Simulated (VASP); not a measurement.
# Si62P (a cell with a defect) in VASP: notebook, part 2 of 2

VASP 6.6.1. Earlier steps stand in the parts before.

### 3 Single point, PBE

INCAR

```
SYSTEM = Si62P
PREC     = Accurate       ! precision mode
ENCUT    = 520            ! plane-wave cutoff, eV
EDIFF    = 1E-6           ! SCF threshold, eV
ISMEAR   = 0              ! smearing method
SIGMA    = 0.02           ! smearing width, eV
LREAL    = Auto         
LASPH    = .True.         ! aspherical terms in the spheres
NELM     = 60             ! most SCF steps
ALGO     = Normal         ! electronic algorithm
ISIF     = 2              ! what is computed and relaxed
LWAVE    = .False.        ! write WAVECAR
LCHARG   = .False.        ! write CHGCAR
GGA      = PE             ! functional
NELECT   = 254.0        
NBANDS   = 164            ! bands
```

KPOINTS

```
Automatic mesh
0
Gamma
  1 1 1
  0 0 0
```

POSCAR

```
Si62P
1.0
   10.8600000000      0.0000000000      0.0000000000
    0.0000000000     10.8600000000      0.0000000000
    0.0000000000      0.0000000000     10.8600000000
Si P
62 1
Direct
    0.4975836096      0.0025872007      0.0052878453
    0.6225380295      0.1328494475      0.1268373849
    0.7504790055      0.2548152855      0.0015697053
    0.8745900552      0.3784453039      0.1308117864
    0.7483532228      0.0017612339      0.2444734807
    0.8732321363      0.1224722836      0.3751642726
    0.0051981584     -0.0019734807     -0.0023000921
    0.1253907919      0.1256964088      0.1257161142
    0.2504760589      0.2497989871     -0.0006987109
    0.3742626151      0.3749394107      0.1261855433
    0.5021370166      0.4949305709     -0.0016485267
    0.6237511971      0.6254307551      0.1222197053
    0.7491921731      0.7508899632     -0.0010722836
    0.8745243094      0.8769860958      0.1217280847
    0.2466223757      0.0008827808      0.2545881215
    0.3827290055      0.1174764273      0.3802034991
    0.4993283610      0.2541601289      0.2552056169
    0.6280442910      0.3822252302      0.3777652855
    0.7526884899      0.5099239411      0.2524346225
    0.5158126151     -0.0158934622      0.4943947514
    0.6265151013      0.1213548803      0.6221081952
    0.7500906077      0.2508860958      0.4997975138
    0.8753264273      0.3792469613      0.6207927256
    0.7488422652      0.0009037753      0.7540165746
    0.8767190608      0.1269696133      0.8782325967
    0.0026286372      0.4974943831      0.0041930018
    0.1211171271      0.6256958564      0.1312813996
    0.2447867403      0.7493668508      0.0019251381
    0.3677925414      0.8770697053      0.1267013812
   -0.0002097606      0.2491011050      0.2513338858
    0.1277001842      0.3723009208      0.3755023941
    0.2507869245      0.5006172192      0.2516628913
    0.3778239411      0.6270138122      0.3753465930
    0.4990045120      0.7516758748      0.2448611418
    0.6443870166      0.8563410681      0.3659608656
   -0.0127901473     -0.0101834254      0.5042521179
    0.1203998158      0.1220976059      0.6253543278
    0.2539669429      0.2459015654      0.5006023941
    0.3781165746      0.3793840700      0.6251667587
    0.5103443831      0.5130631676      0.5045887661
    0.6379634438      0.6470805709      0.6299980663
    0.8531174033      0.8613148250      0.6288993554
    0.2518305709     -0.0006218232      0.7458471455
    0.3753577348      0.1245716390      0.8743210866
    0.5006000000      0.2479920810      0.7459107735
    0.6273280847      0.3737258748      0.8690645488
    0.7518779926      0.5053288214      0.7473855433
    0.8773799263      0.6225666667      0.8788137201
   -0.0099128913      0.7484218232      0.2522795580
    0.1183880295      0.8726572744      0.3773413444
   -0.0040133517      0.5038069982      0.4901466851
    0.1208668508      0.6243366483      0.6205527624
    0.2489812155      0.7499705341      0.4996276243
    0.3784498158      0.8733946593      0.6221273481
   -0.0021435543      0.2523647330      0.7482162983
    0.1253343462      0.3747616943      0.8744957643
    0.2478051565      0.5018756906      0.7480481584
    0.3725104052      0.6228825046      0.8789496317
    0.4981294659      0.7511197053      0.7548828729
    0.6216453959      0.8782848987      0.8796265193
   -0.0054103131      0.7476474217      0.7469817680
    0.1262172192      0.8723603131      0.8687824125
    0.8582683241      0.6422843462      0.3820951197
```

Potentials or basis: VASP PAW PBE potentials, release 64 (Si, P).

Launch:

```bash
> cat potpaw_PBE.64/Si/POTCAR potpaw_PBE.64/P/POTCAR > POTCAR
> mpirun -np 1 vasp_gam > vasp.out
```

It took 5.5 min on 1 thread of Intel Xeon Platinum 8259CL at 2.50GHz (Skylake/Cascade Lake), shared host; peak memory 1 GiB.

The run converged. Its results:

* Free energy: -326.3763 eV
* Largest force: 0.564 eV/Å

Forces in eV/Å, atoms in the order of the input:
```
Si  -0.006  0.005  0.033
Si   0.023  0.014 -0.004
Si  -0.018 -0.002 -0.048
Si  -0.006 -0.058 -0.055
Si  -0.035 -0.010  0.015
Si  -0.013 -0.017  0.006
Si  -0.022 -0.016  0.036
Si   0.002  0.001 -0.001
Si  -0.005  0.003 -0.012
Si   0.001 -0.004 -0.004
Si   0.014  0.020  0.026
Si   0.022  0.020  0.033
Si   0.001 -0.001  0.003
Si  -0.018 -0.034  0.043
Si  -0.014 -0.006 -0.001
Si  -0.046  0.043 -0.005
Si   0.001  0.004 -0.010
Si  -0.014  0.005  0.000
Si   0.048 -0.084 -0.024
Si  -0.076  0.077  0.014
Si  -0.013  0.019  0.013
Si  -0.014 -0.004 -0.008
Si  -0.046 -0.002  0.010
Si  -0.023 -0.003  0.007
Si  -0.011 -0.017 -0.008
Si   0.018 -0.019  0.010
Si   0.067  0.005 -0.064
Si   0.011  0.022 -0.054
Si  -0.018 -0.018  0.000
Si  -0.018 -0.021 -0.014
Si  -0.033  0.034 -0.048
Si   0.022  0.015 -0.020
Si   0.014  0.011  0.003
Si   0.006  0.034  0.011
Si  -0.104  0.098  0.093
Si  -0.039 -0.030  0.017
Si  -0.013 -0.005 -0.019
Si  -0.036  0.038 -0.012
Si   0.003  0.014 -0.015
Si   0.028  0.036  0.013
Si   0.064  0.091 -0.018
Si  -0.095 -0.053 -0.002
Si  -0.013  0.013 -0.002
Si   0.002 -0.001  0.007
Si  -0.011  0.014 -0.002
Si  -0.014  0.031 -0.012
Si  -0.006  0.036  0.003
Si   0.010 -0.009  0.021
Si   0.084 -0.068 -0.017
Si  -0.011  0.004  0.006
Si  -0.013  0.021  0.036
Si   0.004  0.052  0.015
Si   0.008  0.016 -0.005
Si  -0.017  0.016  0.014
Si   0.003 -0.004 -0.015
Si  -0.002  0.001 -0.012
Si   0.004  0.000 -0.012
Si   0.027  0.016 -0.018
Si   0.019  0.023 -0.008
Si  -0.011  0.012  0.025
Si  -0.033  0.010  0.007
Si  -0.031  0.020 -0.008
P    0.388 -0.407  0.038
```

Levels at points of the mesh, in eV from the Fermi level:
```
           k point  band 125  band 126  band 127  band 128  band 129  band 130
(0.00, 0.00, 0.00)     -0.81     -0.41     -0.07      0.07      0.11      0.17
```

Caveat: the k points lie up to 0.58 Å⁻¹ apart; the cell carries a net charge on a neutralising background, which shifts energy and pressure; the cell is charged against a uniform background, so pressure and absolute levels hang on convention.

### 4 Single point, PBE

INCAR

```
SYSTEM = Si62P
PREC = Accurate
ENCUT = 520
EDIFF = 1E-6
ISMEAR = 0
SIGMA = 0.02
LREAL = Auto
LASPH = .True.
NELM = 80
ALGO = Normal
ISIF = 2
LWAVE = .False.
LCHARG = .True.
GGA = PE
LELF = .True.
LVHAR = .True.
NBANDS = 164
NELECT = 254.0
```

KPOINTS

```
regular mesh
0
Gamma
  1 1 1
  0 0 0
```

POSCAR

```
Si62P
1.0
   10.8600000000      0.0000000000      0.0000000000
    0.0000000000     10.8600000000      0.0000000000
    0.0000000000      0.0000000000     10.8600000000
Si P
62 1
Direct
    0.4988527987      0.0015879547      0.0026040729
    0.6258422538      0.1259356995      0.1282569432
    0.7506490218      0.2527380966      0.0026663118
    0.8806064564      0.3802952703      0.1242535388
    0.7510637752     -0.0023150033      0.2525928341
    0.8750758232      0.1262354947      0.3741725146
    0.0005757358     -0.0057725962      0.0054102846
    0.1258622348      0.1224803794      0.1265952658
    0.2516956581      0.2487153022      0.0004228541
    0.3779002197      0.3746026549      0.1265760591
    0.5060645641      0.4999364209      0.0053473385
    0.6334753742      0.6292148167      0.1285794653
    0.7458672744      0.7545831990     -0.0068129720
    0.8712992734      0.8669094345      0.1286037940
    0.2439802521     -0.0072421311      0.2532776884
    0.3761930891      0.1242651858      0.3759024200
    0.5076299221      0.2565634147      0.2533683165
    0.6447648022      0.3954793891      0.3679412426
    0.7903041917      0.5338270992      0.2494786246
    0.4996729085      0.0006962314      0.5028009058
    0.6248586951      0.1313364780      0.6226634788
    0.7520116333      0.2568140327      0.4965878575
    0.8784114869      0.3780237832      0.6245922619
    0.7482264520      0.0070809676      0.7503886788
    0.8761579633      0.1236057803      0.8804749882
    0.0055246443      0.4948250795     -0.0089745073
    0.1199418794      0.6196923752      0.1243594348
    0.2475019624      0.7497009347      0.0027501092
    0.3744985653      0.8745131262      0.1281085752
    0.0012029625      0.2502249326      0.2487526918
    0.1260296646      0.3742925310      0.3741650678
    0.2501163894      0.4991294723      0.2487864039
    0.3741024608      0.6252918243      0.3742087020
    0.5025705252      0.7493789166      0.2526398673
    0.6261857274      0.8742123260      0.3814662538
   -0.0050348603     -0.0069106549      0.4965045858
    0.1224113990      0.1208253354      0.6208838289
    0.2508651334      0.2494234884      0.4992738447
    0.3794239284      0.3779173995      0.6208844214
    0.5072010457      0.5053546837      0.4965807570
    0.6243013773      0.6338334813      0.6263740985
    0.8665396985      0.8760883295      0.6263000525
    0.2480219030      0.0007892569      0.7495237768
    0.3753233761      0.1249471830      0.8746828942
    0.4994388228      0.2523564686      0.7495962315
    0.6267279876      0.3771710627      0.8734079370
    0.7512032098      0.5037918297      0.7473723062
    0.8750960133      0.6252946526      0.8748560248
   -0.0337730493      0.7097760070      0.2496454870
    0.1047474488      0.8557089104      0.3676478632
   -0.0000383123      0.5004146914      0.4958210616
    0.1224081904      0.6220474544      0.6245890410
    0.2433391319      0.7484323031      0.4963337230
    0.3689335033      0.8754436261      0.6224971919
   -0.0010143357      0.2453181044      0.7477511855
    0.1301214338      0.3702253887      0.8667198513
    0.2550246705      0.5013585257      0.7477968683
    0.3766873366      0.6244054702      0.8804366722
    0.4932322928      0.7522307223      0.7503014498
    0.6197981757      0.8805638526      0.8699096406
   -0.0035215294      0.7491983918      0.7473095096
    0.1232278079      0.8735596031      0.8733799620
    0.7497155593      0.7505768594      0.5022590672
```

Potentials or basis: VASP PAW PBE potentials, release 64 (Si, P).

Launch:

```bash
> cat potpaw_PBE.64/Si/POTCAR potpaw_PBE.64/P/POTCAR > POTCAR
> mpirun -np 1 vasp_gam > vasp.out
```

OUTCAR:

```text
SYSTEM = Si62P
   PREC = Accurate
   ENCUT = 520
   EDIFF = 1E-6
   ISMEAR = 0
   LREAL = Auto
   LASPH = .True.
   NELM = 80
   ISIF = 2
   GGA = PE
   NELECT = 254.0

 ion  position               nearest neighbor table
   1  0.499  0.002  0.003-  44 2.35  60 2.35  29 2.36   2 2.36
   2  0.626  0.126  0.128-  17 2.35   1 2.36   3 2.37   5 2.37
   3  0.751  0.253  0.003-  25 2.36   2 2.37  46 2.37   4 2.38
   4  0.881  0.380  0.124-  26 2.34  30 2.35  19 2.36   3 2.38
   5  0.751  0.998  0.253-   6 2.35  14 2.35  35 2.37   2 2.37
   6  0.875  0.126  0.374-   5 2.35  30 2.35  36 2.36  22 2.36
[... 42 lines left out ...]
  49  0.966  0.710  0.250-  27 2.37  14 2.39  50 2.53  19 2.70
  50  0.105  0.856  0.368-  53 2.36  36 2.37  15 2.46  49 2.53
  51  1.000  0.500  0.496-  23 2.34  52 2.34  31 2.34
  52  0.122  0.622  0.625-  51 2.34  53 2.36  61 2.36  57 2.36
  53  0.243  0.748  0.496-  52 2.36  33 2.36  50 2.36  54 2.37
  54  0.369  0.875  0.622-  43 2.34  59 2.35  20 2.36  53 2.37
  55  0.999  0.245  0.748-  37 2.35  56 2.35  23 2.36  25 2.37
  56  0.130  0.370  0.867-  26 2.34  57 2.35  55 2.35   9 2.36
  57  0.255  0.501  0.748-  39 2.35  56 2.35  52 2.36  58 2.37
[... 297 lines left out ...]
  band No.  band energies     occupation
      1      -6.3259      2.00000
      2      -5.7384      2.00000
      3      -5.1427      2.00000
      4      -5.1403      2.00000
      5      -5.1255      2.00000
      6      -5.0803      2.00000
[... 131 lines left out ...]
    138       6.8809      0.00000
    139       6.9204      0.00000
 [bands above 139 left out]

------------------------ aborting loop because EDIFF is reached ----------------------------------------

  FORCE on cell =-STRESS in cart. coord.  units (eV):
  Direction    XX          YY          ZZ          XY          YZ          ZX
  --------------------------------------------------------------------------------------
  -------------------------------------------------------------------------------------
  Total       16.0534645     16.0273242     23.8753650    -10.0284935      3.2076946     -3.2296298
  in kB       20.0812101     20.0485112     29.8655919    -12.5445996      4.0124915     -4.0399301
  external PRESSURE =      23.3317711 kB  Pullay stress =       0.0000000 kB

 VOLUME and BASIS-vectors are now :
 -----------------------------------------------------------------------------
  energy-cutoff  :      520.00
  volume of cell :     1280.82
      direct lattice vectors                 reciprocal lattice vectors
    10.860000000  0.000000000  0.000000000     0.092081031  0.000000000  0.000000000
     0.000000000 10.860000000  0.000000000     0.000000000  0.092081031  0.000000000
     0.000000000  0.000000000 10.860000000     0.000000000  0.000000000  0.092081031

 POSITION                                       TOTAL-FORCE (eV/Angst)
 -----------------------------------------------------------------------------------
      5.41754      0.01725      0.02828         0.001892     -0.001812      0.001775
      6.79665      1.36766      1.39287         0.000082      0.000360     -0.003892
      8.15205      2.74474      0.02896        -0.002689      0.002869     -0.001672
      9.56339      4.13001      1.34939         0.007112     -0.001370     -0.000579
      8.15655     10.83486      2.74316        -0.002343      0.004521     -0.000337
      9.50332      1.37092      4.06351        -0.000204      0.000979      0.001229
[... 55 lines left out ...]
      1.33825      9.48686      9.48491        -0.005620      0.000650      0.000851
      8.14191      8.15126      5.45453        -0.008162      0.014852     -0.003297
 -----------------------------------------------------------------------------------
    total drift:                                0.009979     -0.006905      0.002993

  FREE ENERGIE OF THE ION-ELECTRON SYSTEM (eV)
  ---------------------------------------------------
  free  energy   TOTEN  =      -326.7039857948 eV

  energy  without entropy=     -326.7039857947  energy(sigma->0) =     -326.70398579
```

OSZICAR:

```text
N       E                     dE             d eps       ncg     rms          rms(c)
DAV:   1     0.128985505713E+04    0.12899E+04   -0.11058E+05   328   0.136E+03
DAV:   2    -0.154246513413E+03   -0.14441E+04   -0.13636E+04   432   0.218E+02
DAV:   3    -0.327526493682E+03   -0.17328E+03   -0.16624E+03   408   0.643E+01
DAV:   4    -0.333111853753E+03   -0.55854E+01   -0.55423E+01   392   0.140E+01
DAV:   5    -0.333246724597E+03   -0.13487E+00   -0.13424E+00   392   0.242E+00    0.276E+01
DAV:   6    -0.328525759938E+03    0.47210E+01   -0.32308E+00   368   0.301E+00    0.169E+01
DAV:   7    -0.326683822632E+03    0.18419E+01   -0.58640E+00   376   0.403E+00    0.148E+00
DAV:   8    -0.326688483979E+03   -0.46613E-02   -0.41405E-01   368   0.127E+00    0.103E+00
DAV:   9    -0.326692892896E+03   -0.44089E-02   -0.47444E-02   384   0.412E-01    0.640E-01
DAV:  10    -0.326700597841E+03   -0.77049E-02   -0.15065E-02   360   0.238E-01    0.238E-01
DAV:  11    -0.326703297072E+03   -0.26992E-02   -0.46645E-03   368   0.130E-01    0.125E-01
DAV:  12    -0.326703722799E+03   -0.42573E-03   -0.61353E-04   384   0.509E-02    0.925E-02
DAV:  13    -0.326703982822E+03   -0.26002E-03   -0.49802E-04   368   0.469E-02    0.214E-02
DAV:  14    -0.326703979839E+03    0.29831E-05   -0.60494E-05   408   0.175E-02    0.147E-02
DAV:  15    -0.326703982541E+03   -0.27016E-05   -0.14222E-05   368   0.612E-03    0.889E-03
DAV:  16    -0.326703984161E+03   -0.16199E-05   -0.21107E-06   264   0.337E-03    0.646E-03
DAV:  17    -0.326703985825E+03   -0.16641E-05   -0.11173E-06   200   0.226E-03    0.274E-03
DAV:  18    -0.326703985795E+03    0.30039E-07   -0.29345E-07   200   0.123E-03
   1 F= -.32670399E+03 E0= -.32670399E+03  d E =-.316734E-11
```

stdout:

```text
POSCAR found type information on POSCAR SiP
 POSCAR found :  2 types and      63 ions
 scaLAPACK will be used
 LDA part: xc-table for (Slater+PW92), standard interpolation
 POSCAR, INCAR and KPOINTS ok, starting setup
 FFT: planning ... GRIDC
 FFT: planning ... GRID_SOFT
 FFT: planning ... GRID
 WAVECAR not read
 entering main loop
 the old and the new charge density differ
 old charge density:   253.00000 new  254.00000
    0.276E+01
```

It took 7.1 min on 1 thread of Oxide Virtual Turin-like, shared host; peak memory 1.1 GiB.

Results:

| Property | Result |
| --- | --- |
| Free energy | -326.7040 eV |
| Largest force | 0.022 eV/Å |

Forces on the atoms (eV/Å):
```
Si   0.002 -0.002  0.002
Si   0.000  0.000 -0.004
Si  -0.003  0.003 -0.002
Si   0.007 -0.001 -0.001
Si  -0.002  0.005  0.000
Si   0.000  0.001  0.001
Si   0.002  0.007 -0.002
Si  -0.001  0.001  0.000
Si  -0.006  0.002 -0.004
Si   0.000  0.000  0.000
Si   0.000  0.002  0.000
Si  -0.010 -0.001  0.001
Si   0.000 -0.001 -0.004
Si  -0.004 -0.005  0.001
Si  -0.001  0.000 -0.001
Si  -0.002 -0.002  0.013
Si   0.003 -0.003 -0.004
Si  -0.004  0.005 -0.001
Si  -0.002 -0.012  0.008
Si  -0.002  0.006 -0.007
Si  -0.002  0.000  0.000
Si   0.005  0.002 -0.009
Si  -0.008 -0.003  0.010
Si   0.000  0.001 -0.001
Si  -0.002 -0.002  0.000
Si  -0.003  0.001 -0.001
Si   0.002 -0.004  0.002
Si  -0.001 -0.001 -0.001
Si  -0.005  0.003  0.003
Si  -0.003  0.001  0.001
Si   0.005 -0.005 -0.007
Si  -0.001  0.005  0.000
Si  -0.003 -0.001 -0.003
Si   0.009 -0.003 -0.004
Si   0.008 -0.013  0.016
Si   0.005  0.012 -0.002
Si   0.003 -0.003  0.000
Si  -0.001  0.002 -0.007
Si   0.004 -0.005  0.001
Si  -0.002  0.002  0.000
Si   0.004  0.005 -0.004
Si  -0.015 -0.012 -0.004
Si  -0.003  0.003  0.001
Si  -0.001  0.003  0.005
Si   0.002 -0.001 -0.002
Si   0.001 -0.002  0.004
Si  -0.002  0.002  0.000
Si  -0.002 -0.005  0.004
Si   0.020  0.006  0.001
Si   0.000 -0.004  0.004
Si   0.007  0.001 -0.008
Si  -0.006  0.001  0.007
Si   0.007 -0.003 -0.001
Si   0.002  0.003 -0.005
Si   0.001  0.000  0.002
Si  -0.001  0.000  0.001
Si   0.000  0.010 -0.001
Si   0.002 -0.012  0.000
Si   0.002 -0.003  0.002
Si   0.004 -0.003 -0.002
Si   0.007  0.000  0.002
Si  -0.006  0.001  0.001
P   -0.008  0.015 -0.003
```

Caveat: the k points lie up to 0.58 Å⁻¹ apart; the cell carries a net charge on a neutralising background, which shifts energy and pressure; the cell is charged against a uniform background, so pressure and absolute levels hang on convention.
